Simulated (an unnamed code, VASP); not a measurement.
Two plane-wave programs on In

```
CELL_PARAMETERS angstrom
-1.76203 1.76203 1.76203
1.76203 -1.76203 1.76203
1.76203 1.76203 -1.76203
ATOMIC_POSITIONS crystal
In 0.00000 0.00000 0.00000
```

Alike in both runs: task single point; functional LDA; k mesh 14 × 14 × 14; occupations fermi-dirac, width 0.1 eV; no spin polarisation.

```csv
,VASP,unnamed code
version,VASP 6.6.1,unnamed code
potentials or method,"VASP PAW LDA potentials, release 64 (In_d), cutoff 520 eV","plane waves (420 eV) with PAW, scalar-relativistic"
valence electrons in the cell,13,13
```

The unnamed code gave:

```
pressure (GPa) : 8.5
```

Problem. Which values does VASP return?

Solution. Pressure (GPa): 8.6.

LDA's correlation is that of Perdew and Zunger in VASP and of Perdew and Wang (1992) in the unnamed code.
